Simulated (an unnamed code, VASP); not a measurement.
## MgO in VASP and in the unnamed code

Contents of INCAR:

```
SYSTEM = MgO
ALGO = Normal
EDIFF = 1E-7
ENCUT = 520
ISIF = 2
ISMEAR = 0
LASPH = .True.
LCHARG = .False.
LREAL = .False.
LWAVE = .False.
NBANDS = 36
NELM = 100
PREC = Accurate
SIGMA = 0.05
```

File KPOINTS:

```
k-points
0
Gamma
  4 4 4
  0 0 0
```

File POSCAR:

```
MgO
1.0
    5.5230736673      0.0000000000      0.0000000000
    0.0000000000      5.5230736673      0.0000000000
    0.0000000000      0.0000000000      5.5230736673
Mg O
6 6
Direct
    0.2500000000      0.0055313840      0.5000000000
    0.0000000000      0.4944686160      0.2500000000
    0.5000000000      0.7500000000      0.0000000000
    0.7500000000      0.0055313840      0.5000000000
    0.0000000000      0.4944686160      0.7500000000
    0.5000000000      0.2500000000      0.0000000000
    0.2500000000      0.5321580843      0.0000000000
    0.5000000000     -0.0321580843      0.2500000000
    0.0000000000      0.7500000000      0.5000000000
    0.7500000000      0.5321580843      0.0000000000
    0.5000000000     -0.0321580843      0.7500000000
    0.0000000000      0.2500000000      0.5000000000
```

Input for the unnamed code:

```yaml
crystal:
  lattice:
    - [5.5230736673, 0.0, 0.0]
    - [0.0, 5.5230736673, 0.0]
    - [0.0, 0.0, 5.5230736673]
  atoms:
    - { symbol: Mg, position: [0.25, 0.005531384, 0.5] }
    - { symbol: Mg, position: [0.0, 0.494468616, 0.25] }
    - { symbol: Mg, position: [0.5, 0.75, 0.0] }
    - { symbol: Mg, position: [0.75, 0.005531384, 0.5] }
    - { symbol: Mg, position: [0.0, 0.494468616, 0.75] }
    - { symbol: Mg, position: [0.5, 0.25, 0.0] }
    - { symbol: O, position: [0.25, 0.5321580843, 0.0] }
    - { symbol: O, position: [0.5, -0.0321580843, 0.25] }
    - { symbol: O, position: [0.0, 0.75, 0.5] }
    - { symbol: O, position: [0.75, 0.5321580843, 0.0] }
    - { symbol: O, position: [0.5, -0.0321580843, 0.75] }
    - { symbol: O, position: [0.0, 0.25, 0.5] }
basis:
  ecutwfc: 520.0
kpoints:
  mp_grid: { grid: [4, 4, 4] }
hamiltonian:
  xc: lda
  pseudopotentials: { kind: paw, paw: { folder: soft_1 } }
scf:
  occupations: { method: gaussian, width: 0.05 }
output:
  forces: true
  stress: true
  eigenvalues: true
```

Change from the starting cell: mode 14 frozen in at -0.043 Å and mode 24 at +0.144 Å (largest displacements).

Alike in both runs: task single point; functional LDA; k mesh 4 × 4 × 4; occupations gaussian, width 0.05 eV; no spin polarisation.

```csv
,VASP,unnamed code
version,VASP 6.6.1,unnamed code
potentials or method,"VASP PAW LDA potentials, release 64 (Mg, O), cutoff 520 eV","scalar-relativistic, plane waves, PAW"
valence electrons in the cell,48,96
```

The unnamed code gave:

```
gap on the k mesh at the Fermi level (eV)                     : 2.62
least direct gap on the mesh (eV)                             : 2.62
pressure (GPa)                                                : 1.0
traceless stress, the component that is largest in VASP (GPa) : -0.68
rms of the force components (eV/Å)                            : 0.957
```

Problem. Estimate VASP's values.

Solution. gap on the k mesh at the Fermi level (eV): 2.61; least direct gap on the mesh (eV): 2.61; pressure (GPa): 0.3; traceless stress, the component that is largest in VASP (GPa): -0.66; rms of the force components (eV/Å): 0.982.

LDA's correlation is that of Perdew and Zunger in VASP and of Perdew and Wang (1992) in the unnamed code. Atom by atom the forces differ by 0.026 eV/Å (rms over components). VASP's potentials hold 48 valence electrons a cell and the unnamed code's 96, so a difference there can come from the potentials and not from the codes.

Cost of the runs:

|  | VASP | unnamed code |
| --- | --- | --- |
| wall time | not given | 7.2 s |
| run on | 1 core | 4 threads |
| processor | Intel Xeon 8259CL | Arm Neoverse V1 |
| launch command | `mpirun -np 1 vasp_std > vasp.out` | `dft run input.yaml --threads 4 --pin off --max-ram 8192MiB --backend cpu --events-out ev --progress --plain --runs-dir out` |

Each time is that of a single run on a shared host, so it is rough. A time includes anything else that the run computed. The unnamed code was a development build.
